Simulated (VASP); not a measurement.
# InSb in VASP: further runs

InSb is run at these levels: PBE; tasks: single point.

Program: VASP 6.6.1. These are calculated values, not measurements. Logs are shortened: lines on timing, memory, paths and dates and some standing lists are left out, and cuts for length are marked.

## (1) The cell of the first run

The typed cell holds 4 atoms: a = 6.077 Å, b = 6.152 Å, c = 3.074 Å, α = 90.03°, β = 90.01°, γ = 90.00°.

## (2) Single point, PBE

File INCAR:

```
SYSTEM = InSb
PREC = Accurate ; ENCUT = 520
EDIFF = 1E-6 ; ISMEAR = 0
SIGMA = 0.1 ; LREAL = .FALSE.
LASPH = .TRUE. ; NELM = 60
ALGO = Normal ; ISIF = 2
LWAVE = .FALSE. ; LCHARG = .TRUE.
GGA = PE ; LELF = .TRUE.
LVHAR = .TRUE. ; NBANDS = 26
```

File KPOINTS:

```
Automatic mesh
0
G
  4 4 6
  0 0 0
```

File POSCAR:

```
InSb
1.0
    6.0769339969      0.0000987956     -0.0003752684
    0.0000990890      6.1519366415     -0.0013876561
   -0.0002042595     -0.0007530679      3.0740431067
In Sb
2 2
Direct
    0.0144342592     -0.0115641169     -0.0339675823
    0.5148449060      0.4888131917      0.9520153378
    0.0149545366      0.4884736367      0.1799661069
    0.5143200803     -0.0112654854      0.7370481222
```

Potentials or basis: VASP PAW PBE potentials, release 64 (In_d, Sb).

Command:

```sh
> cat potpaw_PBE.64/In_d/POTCAR potpaw_PBE.64/Sb/POTCAR > POTCAR
> mpirun -np 1 vasp_std > vasp.out
```

OUTCAR:

```text
SYSTEM = InSb
   PREC = Accurate
   ENCUT = 520
   EDIFF = 1E-6
   ISMEAR = 0
   LREAL = .FALSE.
   LASPH = .TRUE.
   NELM = 60
   ISIF = 2
   GGA = PE

 ion  position               nearest neighbor table
   1  0.014  0.988  0.966-   4 3.12   4 3.12   3 3.15   3 3.15   4 3.85   4 3.85
   2  0.515  0.489  0.952-   3 3.12   3 3.12   4 3.15   4 3.15   3 3.85   3 3.86
   3  0.015  0.488  0.180-   2 3.12   2 3.12   1 3.15   1 3.15   2 3.85   2 3.86
   4  0.514  0.989  0.737-   1 3.12   1 3.12   2 3.15   2 3.15   1 3.85   1 3.85

  LATTYP: Found a triclinic cell.
 ALAT       =     3.0740432057
 B/A-ratio  =     2.2367674034
 C/A-ratio  =     1.9768538054
 COS(alpha) =     0.0000283472
 COS(beta)  =     0.0001282034
 COS(gamma) =     0.4466527570

  Lattice vectors:

 A1 = (  -0.0002042595,  -0.0007530679,   3.0740431067)
 A2 = (  -0.0001051705,   6.1511835736,   3.0726554506)
 A3 = (  -6.0769339969,  -0.0000987956,   0.0003752684)

Analysis of symmetry for initial positions (statically):
=====================================================================
 Subroutine PRICEL returns:
 Original cell was already a primitive cell.

 Routine SETGRP: Setting up the symmetry group for a
 triclinic supercell.

 Subroutine GETGRP returns: Found  1 space group operations
 (whereof  1 operations were pure point group operations)
 out of a pool of  2 trial point group operations.

The static configuration has the point symmetry C_1 .

Analysis of symmetry for dynamics (positions and initial velocities):
=====================================================================
 Subroutine PRICEL returns:
 Original cell was already a primitive cell.

 Routine SETGRP: Setting up the symmetry group for a
 triclinic supercell.

 Subroutine GETGRP returns: Found  1 space group operations
 (whereof  1 operations were pure point group operations)
 out of a pool of  2 trial point group operations.

The dynamic configuration has the point symmetry C_1 .

 Subroutine INISYM returns: Found  1 space group operations
 (whereof  1 operations are pure point group operations),
 and found     1 'primitive' translations

----------------------------------------------------------------------------------------

                                     Primitive cell

  volume of cell :     114.9228

  direct lattice vectors                    reciprocal lattice vectors
     6.076933997  0.000098796 -0.000375268     0.164556667 -0.000002648  0.000010934
     0.000099089  6.151936641 -0.001387656    -0.000002640  0.162550448  0.000039821
    -0.000204259 -0.000753068  3.074043107     0.000020087  0.000073377  0.325304501

  length of vectors
     6.076934009  6.151936799  3.074043206     0.164556667  0.162550453  0.325304510

  position of ions in fractional coordinates (direct lattice)
     0.014434259  0.988435883  0.966032418
     0.514844906  0.488813192  0.952015338
     0.014954537  0.488473637  0.179966107
     0.514320080  0.988734515  0.737048122

  ion indices of the primitive-cell ions
   primitive index   ion index
                 1           1
                 2           2
                 3           3
                 4           4

----------------------------------------------------------------------------------------

 KPOINTS: Automatic mesh

Automatic generation of k-mesh.
 Grid dimensions read from file:
 generate k-points for:    4    4    6

 Generating k-lattice:

  Cartesian coordinates                     Fractional coordinates (reciprocal lattice)
     0.041139167 -0.000000662  0.000002733     0.250000000 -0.000000000  0.000000000
    -0.000000660  0.040637612  0.000009955     0.000000000  0.250000000 -0.000000000
     0.000003348  0.000012229  0.054217417    -0.000000000  0.000000000  0.166666667

  Length of vectors
     0.041139167  0.040637613  0.054217418

  Shift w.r.t. Gamma in fractional coordinates (k-lattice)
     0.000000000  0.000000000  0.000000000

 Subroutine IBZKPT returns following result:
 ===========================================

 Found     52 irreducible k-points:

 Following reciprocal coordinates:
            Coordinates               Weight
  0.000000  0.000000  0.000000      1.000000
  0.250000  0.000000 -0.000000      2.000000
  0.500000  0.000000 -0.000000      1.000000
 -0.000000  0.250000 -0.000000      2.000000
  0.250000  0.250000 -0.000000      2.000000
  0.500000  0.250000  0.000000      2.000000
[... 16 lines left out ...]
  0.000000 -0.250000  0.166667      2.000000
  0.250000 -0.250000  0.166667      2.000000
 [... further k-points ...]
   k-points           NKPTS =     52   k-points in BZ     NKDIM =     52   number of bands    NBANDS=     26
   number of dos      NEDOS =    301   number of ions     NIONS =      4
   total plane-waves  NPLWV =  55296
   dimension x,y,z NGX =    48 NGY =   48 NGZ =   24
   dimension x,y,z NGXF=    96 NGYF=   96 NGZF=   48
   ions per type =               2   2
   NGX,Y,Z   is equivalent  to a cutoff of  13.13, 12.97, 12.98 a.u.
   NGXF,Y,Z  is equivalent  to a cutoff of  26.26, 25.94, 25.96 a.u.
 SYSTEM =  InSb
   PREC   = accura    normal or accurate (medium, high low for compatibility)
   ISTART =      0    job   : 0-new  1-cont  2-samecut
   ICHARG =      2    charge: 1-file 2-atom 10-const
   ISPIN  =      1    spin polarized calculation?
   LNONCOLLINEAR =      F non collinear calculations
   LSORBIT =      F    spin-orbit coupling
   LASPH  =      T    aspherical Exc in radial PAW
   ENCUT  =  520.0 eV  38.22 Ry    6.18 a.u.  11.30 11.44  5.72*2*pi/ulx,y,z
   NELM   =     60;   NELMIN=  2; NELMDL= -5     # of ELM steps
   EDIFF  = 0.1E-05   stopping-criterion for ELM
   LREAL  =      F    real-space projection
   EDIFFG = 0.1E-04   stopping-criterion for IOM
   NSW    =      0    number of steps for IOM
   IBRION =     -1    ionic relax: 0-MD 1-quasi-New 2-CG
   NFREE  =      0    steps in history (QN), initial steepest desc. (CG)
   ISIF   =      2    stress and relaxation
   ISYM   =      2    0-nonsym 1-usesym 2-fastsym
   POTIM  = 0.5000    time-step for ionic-motion
   TEBEG  =    0.0;   TEEND  =   0.0 temperature during run
   PSTRESS=    0.0 pullay stress
   NELECT =      36.0000    total number of electrons
   NUPDOWN=      -1.0000    fix difference up-down
   EMIN   =  10.00;   EMAX   =-10.00  energy-range for DOS
   EFERMI =   0.00;   METHOD = LEGACY
   ISMEAR =     0;   SIGMA  =   0.10  broadening in eV -4-tet -1-fermi 0-gaus
   EFERMI_NEDOS =   21; number of points for ismear=-14 and -15
   IALGO  =     38    algorithm
   IMIX   =      4    mixing-type and parameters
     AMIX     =   0.40;   BMIX     =  1.00
     AMIX_MAG =   1.60;   BMIX_MAG =  1.00
  volume/ion in A,a.u.               =      28.73       193.88
  Fermi-wavevector in a.u.,A,eV,Ry     =   1.111835  2.101063 16.819202  1.236176
  Thomas-Fermi vector in A             =   2.248402
   LORBIT       =      0    0 simple, 1 ext, 2 COOP (PROOUT), +10 PAW based schemes
   GGA     = PE    functional components
   LHFCALC =     F    Hartree Fock is set to
   AEXX    =    0.0000 exact exchange contribution
   IVDW    =     0    specifies the selected vdW correction
   LEPSILON=     F    determine dielectric tensor
   LRPA    =     F    only Hartree local field effects (RPA)
 non-spin polarized calculation
 Gauss-broadening in eV      SIGMA  =   0.10
  energy-cutoff  :      520.00
  volume of cell :      114.92
 maximum number of plane-waves:      3118
 NGX is ok and might be reduce to    48
   NGX = 23   NGY = 23   NGZ = 11

 number of electron      36.0000000 magnetization

 Free energy of the ion-electron system (eV)
  ---------------------------------------------------
  ext. energy  EPLUGINS =         0.00000000
  ---------------------------------------------------
  free energy    TOTEN  =       -13.52243272 eV

  energy without entropy =      -13.51761189  energy(sigma->0) =      -13.52002231

 E-fermi :   6.8772     XC(G=0):  -9.7871

 val. band max:        6.8371609674   @ k =   0.2500   0.5000   0.0000
 cond. band min:       6.9316730194   @ k =   0.0000   0.5000   0.1667
 fundamental gap:      0.0945120520
 Fermi energy:         6.8772148032

 k-point     1 :       0.0000    0.0000    0.0000
  band No.  band energies     occupation
      1      -7.9581      2.00000
      2      -7.9350      2.00000
      3      -7.7315      2.00000
      4      -7.6236      2.00000
      5      -7.6187      2.00000
      6      -7.5651      2.00000
[... 18 lines left out ...]
     25      14.5673      0.00000
     26      14.7776      0.00000

 k-point     2 :       0.2500    0.0000   -0.0000
  band No.  band energies     occupation
      1      -7.9535      2.00000
      2      -7.9372      2.00000
      3      -7.7091      2.00000
      4      -7.6284      2.00000
      5      -7.6159      2.00000
      6      -7.5745      2.00000
[... 18 lines left out ...]
     25      13.8747      0.00000
     26      14.4772      0.00000

 k-point     3 :       0.5000    0.0000   -0.0000
  band No.  band energies     occupation
      1      -7.9442      2.00000
      2      -7.9442      2.00000
      3      -7.6624      2.00000
      4      -7.6623      2.00000
      5      -7.5962      2.00000
      6      -7.5960      2.00000
[... 18 lines left out ...]
     25      14.0507      0.00000
     26      14.0622      0.00000

 k-point     4 :      -0.0000    0.2500   -0.0000
  band No.  band energies     occupation
      1      -7.9536      2.00000
      2      -7.9374      2.00000
      3      -7.7100      2.00000
      4      -7.6295      2.00000
      5      -7.6158      2.00000
      6      -7.5744      2.00000
[... 18 lines left out ...]
     25      14.0806      0.00000
     26      14.4526      0.00000
[... 496 lines left out ...]
      1      -7.8044      2.00000
      2      -7.8044      2.00000
      3      -7.6458      2.00000
      4      -7.6457      2.00000
      5      -7.5888      2.00000
      6      -7.5887      2.00000
[... 18 lines left out ...]
     25      12.6532      0.00000
     26      12.6559      0.00000

 k-point    23 :       0.0000   -0.2500    0.1667
  band No.  band energies     occupation
      1      -7.8169      2.00000
      2      -7.7961      2.00000
      3      -7.6918      2.00000
      4      -7.6212      2.00000
      5      -7.6075      2.00000
      6      -7.5683      2.00000
[... 18 lines left out ...]
     25      13.2310      0.00000
     26      14.0603      0.00000

 k-point    24 :       0.2500   -0.2500    0.1667
  band No.  band energies     occupation
      1      -7.8126      2.00000
      2      -7.7979      2.00000
      3      -7.6762      2.00000
      4      -7.6255      2.00000
      5      -7.6022      2.00000
      6      -7.5744      2.00000
[... 18 lines left out ...]
     25      12.6668      0.00000
     26      12.6992      0.00000

 [... further k-points ...]

------------------------ aborting loop because EDIFF is reached ----------------------------------------

  FORCE on cell =-STRESS in cart. coord.  units (eV):
  Direction    XX          YY          ZZ          XY          YZ          ZX
  --------------------------------------------------------------------------------------
  -------------------------------------------------------------------------------------
  Total       -0.0340724     -0.0300160     -0.0328526     -0.0004140      0.0058231     -0.0006467
  in kB       -0.4750145     -0.4184636     -0.4580087     -0.0057718      0.0811812     -0.0090158
  external PRESSURE =      -0.4504956 kB  Pullay stress =       0.0000000 kB

 VOLUME and BASIS-vectors are now :
 -----------------------------------------------------------------------------
  energy-cutoff  :      520.00
  volume of cell :      114.92
      direct lattice vectors                 reciprocal lattice vectors
     6.076933997  0.000098796 -0.000375268     0.164556667 -0.000002648  0.000010934
     0.000099089  6.151936641 -0.001387656    -0.000002640  0.162550448  0.000039821
    -0.000204259 -0.000753068  3.074043107     0.000020087  0.000073377  0.325304501

 POSITION                                       TOTAL-FORCE (eV/Angst)
 -----------------------------------------------------------------------------------
      0.08762      6.08007      2.96825        -0.002280     -0.000140     -0.000182
      3.12853      3.00648      2.92566         0.002323     -0.000413     -0.001009
      0.09089      3.00492      0.55254        -0.004482      0.000324      0.002715
      3.12544      6.08213      2.26415         0.004439      0.000229     -0.001524
 -----------------------------------------------------------------------------------
    total drift:                                0.000225     -0.000248     -0.000200

  FREE ENERGIE OF THE ION-ELECTRON SYSTEM (eV)
  ---------------------------------------------------
  free  energy   TOTEN  =       -13.5224327218 eV

  energy  without entropy=      -13.5176118899  energy(sigma->0) =      -13.52002231
```

Run time: 1.9 min. Hardware: 1 thread of Intel Xeon Platinum 8488C (Sapphire Rapids), shared host; peak memory 0.3 GiB.

Results:

```
Free energy            : -13.5224 eV
Pressure               : 0.0 GPa
Largest force          : 0.005 eV/Å
Band gap on the k mesh : zero (bands 18 and 19 overlap by 2.53 eV)
```

Forces on the atoms (eV/Å):
```
In  -0.002  0.000  0.000
In   0.002  0.000 -0.001
Sb  -0.004  0.000  0.003
Sb   0.004  0.000 -0.002
```

Levels at points of the mesh, in eV from the Fermi level:
| k point | band 14 | band 15 | band 16 | band 17 | band 18 | band 19 | band 20 | band 21 | band 22 | band 23 |
| --- | --- | --- | --- | --- | --- | --- | --- | --- | --- | --- |
| (0.00, 0.00, 0.00) | -4.51 | -4.51 | -3.99 | -2.29 | -2.17 | 3.09 | 5.00 | 5.49 | 5.66 | 5.83 |
| (0.50, 0.00, 0.00) | -6.11 | -3.58 | -3.58 | -0.15 | -0.14 | 2.55 | 2.56 | 5.30 | 5.31 | 5.59 |
| (0.00, 0.50, 0.00) | -6.00 | -3.62 | -3.62 | -0.33 | -0.33 | 2.50 | 2.50 | 5.31 | 5.31 | 5.67 |
| (0.50, 0.50, 0.00) | -7.30 | -0.75 | -0.75 | 1.11 | 1.11 | 1.15 | 1.15 | 1.50 | 1.50 | 5.29 |
| (0.00, 0.00, 0.50) | -4.16 | -1.91 | -1.57 | -1.56 | -0.80 | -0.36 | -0.36 | 0.09 | 0.46 | 3.04 |
| (0.50, 0.00, 0.50) | -4.52 | -2.33 | -2.33 | -1.12 | -1.12 | -0.92 | -0.92 | 2.85 | 2.85 | 2.97 |
| (0.00, 0.50, 0.50) | -4.55 | -2.21 | -2.21 | -1.03 | -1.03 | -0.93 | -0.93 | 2.69 | 2.70 | 2.91 |
| (0.50, 0.50, 0.50) | -4.03 | -3.76 | -3.76 | -2.35 | -2.35 | 2.50 | 2.50 | 3.24 | 3.24 | 4.23 |

Caveat: spin-orbit coupling is left out, which moves the levels of the heavy elements.

## (3) Single point, PBE

This run uses another cell than the first one, of 28.32 Å³/atom.

File INCAR:

```
PREC     = Accurate       # precision mode
ENCUT    = 520            # plane-wave cutoff, eV
EDIFF    = 1E-7           # SCF threshold, eV
ISMEAR   = 0              # smearing method
SIGMA    = 0.1            # smearing width, eV
LREAL    = False          # projectors in reciprocal space
LASPH    = True           # aspherical terms in the spheres
NELM     = 100            # most SCF steps
ALGO     = Normal         # electronic algorithm
ISIF     = 2              # what is computed and relaxed
LWAVE    = False          # write WAVECAR
LCHARG   = False          # write CHGCAR
GGA      = PE             # functional
NBANDS   = 26             # bands
```

File KPOINTS:

```
Automatic mesh
0
Gamma
  1 1 1
```

File POSCAR:

```
InSb
1.0
    5.9204200000      0.0000000000      0.0000000000
    0.0000000000      5.9380040000      0.0000000000
    0.0000000000      0.0000000000      3.2224990000
In Sb
2 2
Direct
    0.0000000000      0.0000000000      0.0088050000
    0.5000000000      0.5000000000      0.9911950000
    0.0000000000      0.5000000000      0.2769970000
    0.5000000000      0.0000000000      0.7230030000
```

Potentials or basis: VASP PAW PBE potentials, release 64 (In_d, Sb).

Command:

```sh
> cat potpaw_PBE.64/In_d/POTCAR potpaw_PBE.64/Sb/POTCAR > POTCAR
> mpirun -np 1 vasp_gam > vasp.out
```

Run time: 15 s. Hardware: 1 thread of Intel Xeon 6975P-C (Granite Rapids), shared host; peak memory 0.21 GiB.

The run converged. Its results:

```
Free energy   : -25.0796 eV
Pressure      : -15.6 GPa
Largest force : 0.108 eV/Å
```

Forces in eV/Å, atoms in the order of the input:
```
In   0.000  0.000  0.003
In   0.000  0.000 -0.003
Sb   0.000  0.000  0.108
Sb   0.000  0.000 -0.108
```

Stress tensor (GPa, compression positive):
```
 21.73   0.00   0.00
  0.00  21.23   0.00
  0.00   0.00 -89.78
```

Levels at points of the mesh, in eV from the Fermi level:
```csv
k point,band 15,band 16,band 17,band 18,band 19,band 20,band 21,band 22
"(0.00, 0.00, 0.00)",-2.91,-1.55,-0.49,-0.48,4.72,5.04,5.41,7.45
```

Caveat: the k points lie up to 1.95 Å⁻¹ apart; spin-orbit coupling is left out, which moves the levels of the heavy elements.
